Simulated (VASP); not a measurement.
# Si (P-4n2) in VASP: notebook

Runs on Si. Level: PBE. Tasks: relaxation of cell and atoms, single point.

Program: VASP 6.6.1. These are calculated values, not measurements. Logs are shortened: lines on timing, memory, paths and dates and some standing lists are left out, and cuts for length are marked.

### Step 1. The cell of the first run

Symmetry: P-4n2, No. 118, tetragonal system. Conventional cell: a = 5.905 Å, b = 5.905 Å, c = 2.882 Å, α = 90.00°, β = 90.00°, γ = 90.00°. Si (site symmetry 2) has 7 Si at 2.34 to 3.14 Å within 3.2 Å. Si (site symmetry -4) has 10 Si at 2.39 to 3.14 Å within 3.2 Å.

The cell was generated, and may not be a known phase.

### Step 2. Relaxation of cell and atoms, PBE

INCAR

```
  PREC = Accurate
  ENCUT = 500
  EDIFF = 1E-7
  ISMEAR = 0
  SIGMA = 0.1
  LREAL = F
  LASPH = T
  NELM = 120
  ALGO = Normal
  ISIF = 3
  LWAVE = F
  LCHARG = F
  GGA = PE
  IBRION = 2
  NSW = 90
  EDIFFG = -0.04
  GGA_COMPAT = F
  NELMIN = 4
```

KPOINTS

```
regular mesh
0
Gamma
  4 4 6
```

POSCAR

```
Si
1.0
    5.9051370128      0.0000000000      0.0000000000
    0.0000000000      5.9051370128      0.0000000000
    0.0000000000      0.0000000000      2.8824838617
Si
6
Direct
    0.1402652293      0.3597347707      0.2500000000
    0.8597347707      0.6402652293      0.2500000000
    0.3597347707      0.8597347707      0.7500000000
    0.6402652293      0.1402652293      0.7500000000
    0.5000000000      0.5000000000      0.0000000000
    0.0000000000      0.0000000000      0.5000000000
```

Potentials or basis: VASP PAW PBE potentials, release 64 (Si).

On the command line:

```
> cat potpaw_PBE.64/Si/POTCAR > POTCAR
> mpirun -np 1 vasp_std > vasp.out
```

OUTCAR:

```text
PREC = Accurate
   ENCUT = 500
   EDIFF = 1E-7
   ISMEAR = 0
   LREAL = F
   LASPH = T
   NELM = 120
   ISIF = 3
   GGA = PE
   IBRION = 2
   NSW = 90
   EDIFFG = -0.04
   NELMIN = 4

 ion  position               nearest neighbor table
   1  0.140  0.360  0.250-   2 2.34   5 2.39   6 2.39   5 3.14   6 3.14
   2  0.860  0.640  0.250-   1 2.34   5 2.39   6 2.39   5 3.14   6 3.14
   3  0.360  0.860  0.750-   4 2.34   5 2.39   6 2.39   6 3.14   5 3.14
   4  0.640  0.140  0.750-   3 2.34   5 2.39   6 2.39   6 3.14   5 3.14
   5  0.500  0.500  0.000-   1 2.39   2 2.39   3 2.39   4 2.39   3 3.14   4 3.14   1 3.14   2 3.14

   6  0.000  0.000  0.500-   1 2.39   2 2.39   3 2.39   4 2.39   1 3.14   2 3.14   3 3.14   4 3.14

  LATTYP: Found a simple tetragonal cell.
 ALAT       =     5.9051370128
 C/A-ratio  =     0.4881315803

  Lattice vectors:

 A1 = (   5.9051370128,   0.0000000000,   0.0000000000)
 A2 = (   0.0000000000,   5.9051370128,   0.0000000000)
 A3 = (   0.0000000000,   0.0000000000,   2.8824838617)

Analysis of symmetry for initial positions (statically):
=====================================================================
 Subroutine PRICEL returns:
 Original cell was already a primitive cell.

 Routine SETGRP: Setting up the symmetry group for a
 simple tetragonal supercell.

 Subroutine GETGRP returns: Found  8 space group operations
 (whereof  4 operations were pure point group operations)
 out of a pool of 16 trial point group operations.

The static configuration has the point symmetry S_4 .
 The point group associated with its full space group is D_2d.

Analysis of symmetry for dynamics (positions and initial velocities):
=====================================================================
 Subroutine PRICEL returns:
 Original cell was already a primitive cell.

 Routine SETGRP: Setting up the symmetry group for a
 simple tetragonal supercell.

 Subroutine GETGRP returns: Found  8 space group operations
 (whereof  4 operations were pure point group operations)
 out of a pool of 16 trial point group operations.

The dynamic configuration has the point symmetry S_4 .
 The point group associated with its full space group is D_2d.

 Subroutine INISYM returns: Found  8 space group operations
 (whereof  4 operations are pure point group operations),
 and found     1 'primitive' translations

----------------------------------------------------------------------------------------

                                     Primitive cell

  volume of cell :     100.5141

  direct lattice vectors                    reciprocal lattice vectors
     5.905137013  0.000000000  0.000000000     0.169344081  0.000000000  0.000000000
     0.000000000  5.905137013  0.000000000     0.000000000  0.169344081  0.000000000
     0.000000000  0.000000000  2.882483862     0.000000000  0.000000000  0.346923018

  length of vectors
     5.905137013  5.905137013  2.882483862     0.169344081  0.169344081  0.346923018

  position of ions in fractional coordinates (direct lattice)
     0.140265229  0.359734771  0.250000000
     0.859734771  0.640265229  0.250000000
     0.359734771  0.859734771  0.750000000
     0.640265229  0.140265229  0.750000000
     0.500000000  0.500000000  0.000000000
     0.000000000  0.000000000  0.500000000

  ion indices of the primitive-cell ions
   primitive index   ion index
                 1           1
                 2           2
                 3           3
                 4           4
                 5           5
                 6           6

----------------------------------------------------------------------------------------

 KPOINTS: regular mesh

Automatic generation of k-mesh.
 Grid dimensions read from file:
 generate k-points for:    4    4    6

 Generating k-lattice:

  Cartesian coordinates                     Fractional coordinates (reciprocal lattice)
     0.042336020  0.000000000  0.000000000     0.250000000  0.000000000  0.000000000
     0.000000000  0.042336020  0.000000000     0.000000000  0.250000000  0.000000000
     0.000000000  0.000000000  0.057820503     0.000000000  0.000000000  0.166666667

  Length of vectors
     0.042336020  0.042336020  0.057820503

  Shift w.r.t. Gamma in fractional coordinates (k-lattice)
     0.000000000  0.000000000  0.000000000

 Subroutine IBZKPT returns following result:
 ===========================================

 Found     24 irreducible k-points:

 Following reciprocal coordinates:
            Coordinates               Weight
  0.000000  0.000000  0.000000      1.000000
  0.250000  0.000000  0.000000      4.000000
  0.500000  0.000000  0.000000      2.000000
  0.250000  0.250000  0.000000      4.000000
  0.500000  0.250000  0.000000      4.000000
  0.500000  0.500000  0.000000      1.000000
[... 16 lines left out ...]
  0.500000  0.250000  0.500000      4.000000
  0.500000  0.500000  0.500000      1.000000
   k-points           NKPTS =     24   k-points in BZ     NKDIM =     24   number of bands    NBANDS=     16
   number of dos      NEDOS =    301   number of ions     NIONS =      6
   total plane-waves  NPLWV =  55296
   dimension x,y,z NGX =    48 NGY =   48 NGZ =   24
   dimension x,y,z NGXF=    96 NGYF=   96 NGZF=   48
   ions per type =               6
   NGX,Y,Z   is equivalent  to a cutoff of  13.51, 13.51, 13.84 a.u.
   NGXF,Y,Z  is equivalent  to a cutoff of  27.03, 27.03, 27.68 a.u.
 SYSTEM =  unknown system
   PREC   = accura    normal or accurate (medium, high low for compatibility)
   ISTART =      0    job   : 0-new  1-cont  2-samecut
   ICHARG =      2    charge: 1-file 2-atom 10-const
   ISPIN  =      1    spin polarized calculation?
   LNONCOLLINEAR =      F non collinear calculations
   LSORBIT =      F    spin-orbit coupling
   LASPH  =      T    aspherical Exc in radial PAW
   ENCUT  =  500.0 eV  36.75 Ry    6.06 a.u.  10.77 10.77  5.26*2*pi/ulx,y,z
   NELM   =    120;   NELMIN=  4; NELMDL= -5     # of ELM steps
   EDIFF  = 0.1E-06   stopping-criterion for ELM
   LREAL  =      F    real-space projection
   EDIFFG = -.4E-01   stopping-criterion for IOM
   NSW    =     90    number of steps for IOM
   IBRION =      2    ionic relax: 0-MD 1-quasi-New 2-CG
   NFREE  =      1    steps in history (QN), initial steepest desc. (CG)
   ISIF   =      3    stress and relaxation
   ISYM   =      2    0-nonsym 1-usesym 2-fastsym
   POTIM  = 0.5000    time-step for ionic-motion
   TEBEG  =    0.0;   TEEND  =   0.0 temperature during run
   PSTRESS=    0.0 pullay stress
   NELECT =      24.0000    total number of electrons
   NUPDOWN=      -1.0000    fix difference up-down
   EMIN   =  10.00;   EMAX   =-10.00  energy-range for DOS
   EFERMI =   0.00;   METHOD = LEGACY
   ISMEAR =     0;   SIGMA  =   0.10  broadening in eV -4-tet -1-fermi 0-gaus
   EFERMI_NEDOS =   21; number of points for ismear=-14 and -15
   IALGO  =     38    algorithm
   IMIX   =      4    mixing-type and parameters
     AMIX     =   0.40;   BMIX     =  1.00
     AMIX_MAG =   1.60;   BMIX_MAG =  1.00
  volume/ion in A,a.u.               =      16.75       113.05
  Fermi-wavevector in a.u.,A,eV,Ry     =   1.015632  1.919266 14.034518  1.031508
  Thomas-Fermi vector in A             =   2.148929
   LORBIT       =      0    0 simple, 1 ext, 2 COOP (PROOUT), +10 PAW based schemes
   GGA     = PE    functional components
   LHFCALC =     F    Hartree Fock is set to
   AEXX    =    0.0000 exact exchange contribution
   IVDW    =     0    specifies the selected vdW correction
   LEPSILON=     F    determine dielectric tensor
   LRPA    =     F    only Hartree local field effects (RPA)
 conjugate gradient relaxation of ions
 non-spin polarized calculation
 Gauss-broadening in eV      SIGMA  =   0.10
  energy-cutoff  :      500.00
  volume of cell :      100.51
 maximum number of plane-waves:      2570
 NGX is ok and might be reduce to    48

--------------------------------------- Ionic step        1  -------------------------------------------

 number of electron      24.0000000 magnetization

 Free energy of the ion-electron system (eV)
  ---------------------------------------------------
  ext. energy  EPLUGINS =         0.00000000
  ---------------------------------------------------
  free energy    TOTEN  =       -30.09415673 eV

  energy without entropy =      -30.08532032  energy(sigma->0) =      -30.08973852

------------------------ aborting loop because EDIFF is reached ----------------------------------------

  FORCE on cell =-STRESS in cart. coord.  units (eV):
  Direction    XX          YY          ZZ          XY          YZ          ZX
  --------------------------------------------------------------------------------------
  -------------------------------------------------------------------------------------
  Total        1.5539499      1.5539499     -2.9354094      0.0000000      0.0000000      0.0000000
  in kB       24.7696996     24.7696996    -46.7899329      0.0000000      0.0000000      0.0000000
  external PRESSURE =       0.9164888 kB  Pullay stress =       0.0000000 kB
[... 101 lines left out ...]
  FREE ENERGIE OF THE ION-ELECTRON SYSTEM (eV)
  ---------------------------------------------------
  free  energy   TOTEN  =       -30.2558632970 eV

  energy  without entropy=      -30.2467514187  energy(sigma->0) =      -30.25130736

[... ionic steps 4 to 7 ...]

--------------------------------------- Ionic step        8  -------------------------------------------

 number of electron      23.9999999 magnetization

------------------------ aborting loop because EDIFF is reached ----------------------------------------

  FORCE on cell =-STRESS in cart. coord.  units (eV):
  Direction    XX          YY          ZZ          XY          YZ          ZX
  --------------------------------------------------------------------------------------
  -------------------------------------------------------------------------------------
  Total       -0.0991566     -0.0991566      0.5449414      0.0000000      0.0000000      0.0000000
  in kB       -1.6225401     -1.6225401      8.9170957      0.0000000      0.0000000      0.0000000
  external PRESSURE =       1.8906718 kB  Pullay stress =       0.0000000 kB
[... 65 lines left out ...]
  energy  without entropy=      -30.4598373924  energy(sigma->0) =      -30.46682361

--------------------------------------- Ionic step       10  -------------------------------------------

 number of electron      24.0000000 magnetization

 Free energy of the ion-electron system (eV)
  ---------------------------------------------------
  ext. energy  EPLUGINS =         0.00000000
  ---------------------------------------------------
  free energy    TOTEN  =       -30.47388278 eV

  energy without entropy =      -30.45968808  energy(sigma->0) =      -30.46678543

 E-fermi :   8.2836     XC(G=0): -10.5479

 val. band max:        8.2742721988   @ k =   0.0000   0.0000   0.3333
 cond. band min:       8.3436164657   @ k =   0.2500   0.0000   0.3333
 fundamental gap:      0.0693442669
 Fermi energy:         8.2835866214

 k-point     1 :       0.0000    0.0000    0.0000
  band No.  band energies     occupation
      1      -5.0356      2.00000
      2      -2.1534      2.00000
      3      -1.6112      2.00000
      4      -0.9251      2.00000
      5      -0.9251      2.00000
      6       1.4798      2.00000
[... 8 lines left out ...]
     15      13.2349      0.00000
     16      13.2349      0.00000
[... 468 lines left out ...]
  FREE ENERGIE OF THE ION-ELECTRON SYSTEM (eV)
  ---------------------------------------------------
  free  energy   TOTEN  =       -30.4738827754 eV

  energy  without entropy=      -30.4596880833  energy(sigma->0) =      -30.46678543

 reached required accuracy - stopping structural energy minimisation
```

Wall time 3.2 min (1 thread of Intel Xeon (Emerald Rapids), shared host); peak memory 0.23 GiB.

What came out:

* Free energy: -30.4739 eV
* Relaxed volume: 16.35 Å³/atom
* Relaxed cell: a = 6.139 Å, b = 6.139 Å, c = 2.602 Å, α = 90.00°, β = 90.00°, γ = 90.00°
* Space group after relaxing (to 0.1 Å): P-4n2 (No. 118)
* Energy gained by relaxing: 63.3 meV/atom
* Ionic steps: 10
* Pressure after relaxing: 0.2 GPa
* Largest force after relaxing: 0.009 eV/Å
* Band gap on the k mesh: zero (bands 12 and 13 overlap by 3.40 eV)

Forces on the atoms (eV/Å):
```
Si  -0.007  0.007  0.000
Si   0.007 -0.007  0.000
Si   0.007  0.007  0.000
Si  -0.007 -0.007  0.000
Si   0.000  0.000  0.000
Si   0.000  0.000  0.000
```

Stress tensor (GPa, compression positive):
```
 0.34  0.00  0.00
 0.00  0.34  0.00
 0.00  0.00 -0.01
```

The path:
```tsv
step	energy change (eV)	largest force (eV/Å)	pressure (GPa)	volume (Å³)
1	0.0000	0.0480	0.09	100.51
2	-0.0982	0.1578	-1.18	100.61
3	-0.1617	0.2290	-1.56	100.62
4	-0.3268	0.2809	-2.01	100.52
5	-0.0116	0.4327	-0.60	99.75
6	-0.3427	0.3229	-2.12	100.45
7	-0.3448	0.0232	2.67	95.77
8	-0.3722	0.2166	0.19	97.91
9	-0.3797	0.0125	0.23	98.09
10	-0.3797	0.0093	0.22	98.08
```

Final structure:
```
Si
1.0
     6.13916    0.00000    0.00000
     0.00000    6.13916    0.00000
     0.00000    0.00000    2.60221
Si
6
Direct
  0.13613 0.36387 0.25000
  0.86387 0.63613 0.25000
  0.36387 0.86387 0.75000
  0.63613 0.13613 0.75000
  0.50000 0.50000 0.00000
  0.00000 0.00000 0.50000
```

Levels at points of the mesh, in eV from the Fermi level:
| k point | band 9 | band 10 | band 11 | band 12 | band 13 | band 14 | band 15 | band 16 |
| --- | --- | --- | --- | --- | --- | --- | --- | --- |
| (0.00, 0.00, 0.00) | -4.10 | 0.70 | 0.88 | 2.09 | 2.09 | 4.55 | 4.95 | 4.95 |
| (0.50, 0.00, 0.00) | -1.78 | -1.78 | -0.38 | -0.38 | 2.85 | 2.85 | 3.41 | 3.41 |
| (0.50, 0.50, 0.00) | -3.98 | -3.98 | -1.26 | -1.26 | 3.18 | 3.18 | 3.77 | 3.77 |
| (0.00, 0.00, 0.50) | -3.86 | -3.86 | -1.92 | -1.92 | -1.07 | -1.07 | 0.84 | 0.84 |
| (0.50, 0.00, 0.50) | -3.32 | -3.32 | -2.35 | -2.35 | -0.64 | -0.64 | 1.55 | 1.55 |
| (0.50, 0.50, 0.50) | -0.98 | -0.59 | -0.59 | -0.38 | -0.38 | -0.28 | 0.21 | 1.36 |

Caveat: the k points lie up to 0.40 Å⁻¹ apart in the final cell, too coarse for converged energies and pressures of a metal.

(Continued in part 2 of 2.)

The gap in the log of VASP goes by the Fermi energy; the results here count the filled bands.